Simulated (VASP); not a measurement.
# Os (P6_3/mmc) in VASP: relaxation of cell and atoms with LDA

Aim: the relaxation of cell and atoms of Os with LDA.

Everything below comes from runs of VASP 6.6.1. Logs are shortened: lines on timing, memory, paths and dates and some standing lists are left out, and cuts for length are marked.

### 1 The cell of the first run

The structure is hexagonal, space group P6_3/mmc (No. 194). Conventional cell: a = 2.753 Å, b = 2.753 Å, c = 4.351 Å, α = 90.00°, β = 90.00°, γ = 120.00°. Os (site symmetry -6m2) has 12 Os at 2.69 to 2.75 Å within 3.6 Å.

### 2 Relaxation of cell and atoms, LDA

INCAR

```
SYSTEM = Os
PREC = Accurate
ENCUT = 560
EDIFF = 1E-7
ISMEAR = 0
SIGMA = 0.1
LREAL = .False.
LASPH = .True.
NELM = 120
ALGO = Normal
ISIF = 3
LWAVE = .False.
LCHARG = .False.
IBRION = 2
NSW = 70
EDIFFG = -0.005
GGA_COMPAT = .False.
NELMIN = 4
```

KPOINTS

```
regular mesh
0
Gamma
  18 18 10
  0 0 0
```

POSCAR

```
Os
1.0
    2.7527908586      0.0000000000      0.0000000000
   -1.3763954293      2.3839868148      0.0000000000
    0.0000000000      0.0000000000      4.3508626228
Os
2
Direct
    0.3333333333      0.6666666667      0.2500000000
    0.6666666667      0.3333333333      0.7500000000
```

Potentials or basis: VASP PAW LDA potentials, release 64 (Os_sv_GW).

Launch:

```sh
> cat potpaw_LDA.64/Os_sv_GW/POTCAR > POTCAR
> mpirun -np 1 vasp_std > vasp.out
```

OUTCAR:

```text
SYSTEM = Os
   PREC = Accurate
   ENCUT = 560
   EDIFF = 1E-7
   ISMEAR = 0
   LREAL = .False.
   LASPH = .True.
   NELM = 120
   ISIF = 3
   IBRION = 2
   NSW = 70
   EDIFFG = -0.005
   NELMIN = 4

 ion  position               nearest neighbor table
   1  0.333  0.667  0.250-   2 2.69   2 2.69   2 2.69   2 2.69   2 2.69   2 2.69
   2  0.667  0.333  0.750-   1 2.69   1 2.69   1 2.69   1 2.69   1 2.69   1 2.69

  LATTYP: Found a hexagonal cell.
 ALAT       =     2.7527908586
 C/A-ratio  =     1.5805278520

  Lattice vectors:

 A1 = (   2.7527908586,   0.0000000000,   0.0000000000)
 A2 = (  -1.3763954293,   2.3839868148,   0.0000000000)
 A3 = (   0.0000000000,   0.0000000000,   4.3508626228)

Analysis of symmetry for initial positions (statically):
=====================================================================
 Subroutine PRICEL returns:
 Original cell was already a primitive cell.

 Routine SETGRP: Setting up the symmetry group for a
 hexagonal supercell.

 Subroutine GETGRP returns: Found 24 space group operations
 (whereof 12 operations were pure point group operations)
 out of a pool of 24 trial point group operations.

The static configuration has the point symmetry D_3d.
 The point group associated with its full space group is D_6h.

Analysis of symmetry for dynamics (positions and initial velocities):
=====================================================================
 Subroutine PRICEL returns:
 Original cell was already a primitive cell.

 Routine SETGRP: Setting up the symmetry group for a
 hexagonal supercell.

 Subroutine GETGRP returns: Found 24 space group operations
 (whereof 12 operations were pure point group operations)
 out of a pool of 24 trial point group operations.

The dynamic configuration has the point symmetry D_3d.
 The point group associated with its full space group is D_6h.

 Subroutine INISYM returns: Found 24 space group operations
 (whereof 12 operations are pure point group operations),
 and found     1 'primitive' translations

----------------------------------------------------------------------------------------

                                     Primitive cell

  volume of cell :      28.5530

  direct lattice vectors                    reciprocal lattice vectors
     2.752790859  0.000000000  0.000000000     0.363267699  0.209732704  0.000000000
    -1.376395429  2.383986815  0.000000000     0.000000000  0.419465407  0.000000000
     0.000000000  0.000000000  4.350862623     0.000000000  0.000000000  0.229839479

  length of vectors
     2.752790859  2.752790859  4.350862623     0.419465407  0.419465407  0.229839479

  position of ions in fractional coordinates (direct lattice)
     0.333333333  0.666666667  0.250000000
     0.666666667  0.333333333  0.750000000

  ion indices of the primitive-cell ions
   primitive index   ion index
                 1           1
                 2           2

----------------------------------------------------------------------------------------

 KPOINTS: regular mesh

Automatic generation of k-mesh.
 Grid dimensions read from file:
 generate k-points for:   18   18   10

 Generating k-lattice:

  Cartesian coordinates                     Fractional coordinates (reciprocal lattice)
     0.020181539  0.011651817  0.000000000     0.055555556  0.000000000  0.000000000
     0.000000000  0.023303634  0.000000000     0.000000000  0.055555556  0.000000000
     0.000000000  0.000000000  0.022983948     0.000000000  0.000000000  0.100000000

  Length of vectors
     0.023303634  0.023303634  0.022983948

  Shift w.r.t. Gamma in fractional coordinates (k-lattice)
     0.000000000  0.000000000  0.000000000

 Subroutine IBZKPT returns following result:
 ===========================================

 Found    222 irreducible k-points:

 Following reciprocal coordinates:
            Coordinates               Weight
  0.000000  0.000000  0.000000      1.000000
  0.055556 -0.000000  0.000000      6.000000
  0.111111 -0.000000  0.000000      6.000000
  0.166667  0.000000  0.000000      6.000000
  0.222222 -0.000000  0.000000      6.000000
  0.277778  0.000000  0.000000      6.000000
[... 16 lines left out ...]
  0.333333  0.111111  0.000000     12.000000
  0.388889  0.111111  0.000000     12.000000
 [... further k-points ...]
   k-points           NKPTS =    222   k-points in BZ     NKDIM =    222   number of bands    NBANDS=     20
   number of dos      NEDOS =    301   number of ions     NIONS =      2
   total plane-waves  NPLWV =  20736
   dimension x,y,z NGX =    24 NGY =   24 NGZ =   36
   dimension x,y,z NGXF=    48 NGYF=   48 NGZF=   72
   ions per type =               2
   NGX,Y,Z   is equivalent  to a cutoff of  14.49, 14.49, 13.76 a.u.
   NGXF,Y,Z  is equivalent  to a cutoff of  28.99, 28.99, 27.51 a.u.
 SYSTEM =  Os
   PREC   = accura    normal or accurate (medium, high low for compatibility)
   ISTART =      0    job   : 0-new  1-cont  2-samecut
   ICHARG =      2    charge: 1-file 2-atom 10-const
   ISPIN  =      1    spin polarized calculation?
   LNONCOLLINEAR =      F non collinear calculations
   LSORBIT =      F    spin-orbit coupling
   LASPH  =      T    aspherical Exc in radial PAW
   ENCUT  =  560.0 eV  41.16 Ry    6.42 a.u.   5.31  5.31  8.40*2*pi/ulx,y,z
   NELM   =    120;   NELMIN=  4; NELMDL= -5     # of ELM steps
   EDIFF  = 0.1E-06   stopping-criterion for ELM
   LREAL  =      F    real-space projection
   EDIFFG = -.5E-02   stopping-criterion for IOM
   NSW    =     70    number of steps for IOM
   IBRION =      2    ionic relax: 0-MD 1-quasi-New 2-CG
   NFREE  =      1    steps in history (QN), initial steepest desc. (CG)
   ISIF   =      3    stress and relaxation
   ISYM   =      2    0-nonsym 1-usesym 2-fastsym
   POTIM  = 0.5000    time-step for ionic-motion
   TEBEG  =    0.0;   TEEND  =   0.0 temperature during run
   PSTRESS=    0.0 pullay stress
   NELECT =      32.0000    total number of electrons
   NUPDOWN=      -1.0000    fix difference up-down
   EMIN   =  10.00;   EMAX   =-10.00  energy-range for DOS
   EFERMI =   0.00;   METHOD = LEGACY
   ISMEAR =     0;   SIGMA  =   0.10  broadening in eV -4-tet -1-fermi 0-gaus
   EFERMI_NEDOS =   21; number of points for ismear=-14 and -15
   IALGO  =     38    algorithm
   IMIX   =      4    mixing-type and parameters
     AMIX     =   0.40;   BMIX     =  1.00
     AMIX_MAG =   1.60;   BMIX_MAG =  1.00
  volume/ion in A,a.u.               =      14.28        96.34
  Fermi-wavevector in a.u.,A,eV,Ry     =   1.700490  3.213460 39.343495  2.891665
  Thomas-Fermi vector in A             =   2.780615
   LORBIT       =      0    0 simple, 1 ext, 2 COOP (PROOUT), +10 PAW based schemes
   GGA     = CA    functional components
   LHFCALC =     F    Hartree Fock is set to
   AEXX    =    0.0000 exact exchange contribution
   IVDW    =     0    specifies the selected vdW correction
   LEPSILON=     F    determine dielectric tensor
   LRPA    =     F    only Hartree local field effects (RPA)
 conjugate gradient relaxation of ions
 non-spin polarized calculation
 Gauss-broadening in eV      SIGMA  =   0.10
  energy-cutoff  :      560.00
  volume of cell :       28.55
 maximum number of plane-waves:       880
 NGX is ok and might be reduce to    24

--------------------------------------- Ionic step        1  -------------------------------------------

 number of electron      32.0000000 magnetization

 Free energy of the ion-electron system (eV)
  ---------------------------------------------------
  ext. energy  EPLUGINS =         0.00000000
  ---------------------------------------------------
  free energy    TOTEN  =       -27.57201756 eV

  energy without entropy =      -27.56425194  energy(sigma->0) =      -27.56813475

------------------------ aborting loop because EDIFF is reached ----------------------------------------

  FORCE on cell =-STRESS in cart. coord.  units (eV):
  Direction    XX          YY          ZZ          XY          YZ          ZX
  --------------------------------------------------------------------------------------
  -------------------------------------------------------------------------------------
  Total       -2.9242940     -2.9242940     -3.0452477     -0.0000000     -0.0000000     -0.0000000
  in kB     -164.0888925   -164.0888925   -170.8758801     -0.0000000     -0.0000000     -0.0000000
  external PRESSURE =    -166.3512217 kB  Pullay stress =       0.0000000 kB
[... 89 lines left out ...]
  FREE ENERGIE OF THE ION-ELECTRON SYSTEM (eV)
  ---------------------------------------------------
  free  energy   TOTEN  =       -27.6312426617 eV

  energy  without entropy=      -27.6237073284  energy(sigma->0) =      -27.62747500

[... ionic steps 4 to 7 ...]

--------------------------------------- Ionic step        8  -------------------------------------------

 number of electron      31.9999999 magnetization

------------------------ aborting loop because EDIFF is reached ----------------------------------------

  FORCE on cell =-STRESS in cart. coord.  units (eV):
  Direction    XX          YY          ZZ          XY          YZ          ZX
  --------------------------------------------------------------------------------------
  -------------------------------------------------------------------------------------
  Total       -0.0465748     -0.0465748      0.0032667     -0.0000000      0.0000000      0.0000000
  in kB       -2.7180366     -2.7180366      0.1906377     -0.0000000      0.0000000      0.0000000
  external PRESSURE =      -1.7484785 kB  Pullay stress =       0.0000000 kB
[... 57 lines left out ...]
  energy  without entropy=      -27.6243649038  energy(sigma->0) =      -27.62805417

--------------------------------------- Ionic step       10  -------------------------------------------

 number of electron      31.9999999 magnetization

 Free energy of the ion-electron system (eV)
  ---------------------------------------------------
  ext. energy  EPLUGINS =         0.00000000
  ---------------------------------------------------
  free energy    TOTEN  =       -27.63178147 eV

  energy without entropy =      -27.62435224  energy(sigma->0) =      -27.62806686

 E-fermi :  13.9019     XC(G=0): -14.9348

 val. band max:       13.8865785602   @ k =   0.2222   0.0556   0.3000
 cond. band min:      13.9139644243   @ k =   0.1667   0.1111   0.3000
 fundamental gap:      0.0273858641
 Fermi energy:        13.9019073506

 k-point     1 :       0.0000    0.0000    0.0000
  band No.  band energies     occupation
      1     -72.3663      2.00000
      2     -72.2376      2.00000
      3     -32.6285      2.00000
      4     -31.6152      2.00000
      5     -31.6152      2.00000
      6     -31.4252      2.00000
[... 12 lines left out ...]
     19      15.6452      0.00000
[... 513 lines left out ...]
      4     -32.1829      2.00000
      5     -32.1036      2.00000
      6     -31.9105      2.00000
[... 12 lines left out ...]
     19      17.9844      0.00000
     20      21.0619      0.00000

 [... further k-points ...]

------------------------ aborting loop because EDIFF is reached ----------------------------------------

  FORCE on cell =-STRESS in cart. coord.  units (eV):
  Direction    XX          YY          ZZ          XY          YZ          ZX
  --------------------------------------------------------------------------------------
  -------------------------------------------------------------------------------------
  Total       -0.0023688     -0.0023688     -0.0032934      0.0000000     -0.0000000      0.0000000
  in kB       -0.1382963     -0.1382963     -0.1922718      0.0000000     -0.0000000      0.0000000
  external PRESSURE =      -0.1562882 kB  Pullay stress =       0.0000000 kB
[... 17 lines left out ...]
  FREE ENERGIE OF THE ION-ELECTRON SYSTEM (eV)
  ---------------------------------------------------
  free  energy   TOTEN  =       -27.6317814661 eV

  energy  without entropy=      -27.6243522449  energy(sigma->0) =      -27.62806686

 reached required accuracy - stopping structural energy minimisation
```

Run time: 4.3 min. Hardware: 1 thread of Intel Xeon 6975P-C (Granite Rapids), shared host; peak memory 0.25 GiB.

What came out:

| Property | Result |
| --- | --- |
| Free energy | -27.6318 eV |
| Relaxed volume | 13.72 Å³/atom |
| Relaxed cell | a = 2.716 Å, b = 2.716 Å, c = 4.296 Å, α = 90.00°, β = 90.00°, γ = 120.00° |
| Space group after relaxing (to 0.1 Å) | P6_3/mmc (No. 194) |
| Pressure after relaxing | 0.0 GPa |
| Band gap on the k mesh | zero (bands 16 and 17 overlap by 4.09 eV) |

Final structure:
```
Os
1.0
     2.71584    0.00000    0.00000
    -1.35792    2.35199    0.00000
     0.00000    0.00000    4.29632
Os
2
Cartesian
  0.0000 1.5680 1.0741
  1.3579 0.7840 3.2222
```

Levels at points of the mesh, in eV from the Fermi level:
```tsv
k point	band 13	band 14	band 15	band 16	band 17	band 18	band 19	band 20
(0.00, 0.00, 0.00)	-2.90	-2.29	-2.29	-1.60	-1.60	0.13	1.74	1.74
(0.50, 0.00, 0.00)	-2.87	-2.62	-1.92	2.14	2.72	2.83	4.60	5.92
(0.00, 0.00, 0.50)	-3.34	-3.34	-3.34	-3.34	0.94	0.94	0.94	0.94
(0.50, 0.00, 0.50)	-1.24	-1.24	-0.09	-0.09	2.48	2.48	3.44	3.44
```

Caveat: spin-orbit coupling is left out, which moves the levels of the heavy elements. Zero-point motion and thermal expansion aren't in these numbers.

The gap in the log of VASP goes by the Fermi energy; the results here count the filled bands.